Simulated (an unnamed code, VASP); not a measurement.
# Two plane-wave programs on Cd2Cu2O

```
Cd Cu O
1.0
     3.17424    0.00000    0.00000
    -1.58712    2.74897    0.00000
     0.00000    0.00000    8.70449
Cd Cu O
2 2 1
Direct
  0.33333 0.66667 0.17116
  0.66667 0.33333 0.82884
  0.66667 0.33333 0.40388
  0.33333 0.66667 0.59612
  0.00000 0.00000 0.00000
```

Alike in both runs: task single point; functional PBE; k mesh 12 × 12 × 4; occupations gaussian, width 0.1 eV; no spin polarisation.

|  | VASP | unnamed code |
| --- | --- | --- |
| version | VASP 6.6.1 | unnamed code |
| potentials or method | VASP PAW PBE potentials, release 64 (Cd, Cu, O) | scalar-relativistic, plane waves, PAW |
| plane-wave cutoff (eV) | 520 | 420 |
| valence electrons in the cell | 52 | 84 |

The unnamed code gave:

```
gap on the k mesh at the Fermi level (eV) : none
pressure (GPa)                            : 0.0
rms of the force components (eV/Å)        : 0.004
```

Task: Estimate VASP's values.

Result: gap on the k mesh at the Fermi level (eV): none; pressure (GPa): 0.9; rms of the force components (eV/Å): 0.024.

Atom by atom the forces differ by 0.021 eV/Å (rms over components). A gap of «none» marks a metal or a gap that the smearing closes. VASP's potentials hold 52 valence electrons a cell and the unnamed code's 84, so a difference there can come from the potentials and not from the codes.

Cost of the runs:

|  | VASP | unnamed code |
| --- | --- | --- |
| wall time | not given | 72 s |
| run on | 1 core | 1 thread |
| processor | Intel Xeon 6975P-C (Granite Rapids) | Arm Neoverse V2 |
| launch command | `mpirun -np 1 vasp_std > vasp.out` | `dft run input.yaml --threads 1 --pin off --max-ram 2560MiB --backend cpu --events-out ev --progress --plain --runs-dir out` |

Each time is that of a single run on a host shared with other jobs, which can slow it. A run may also have computed things that aren't shown. The unnamed code was a development build. These times show the scale of the cost.
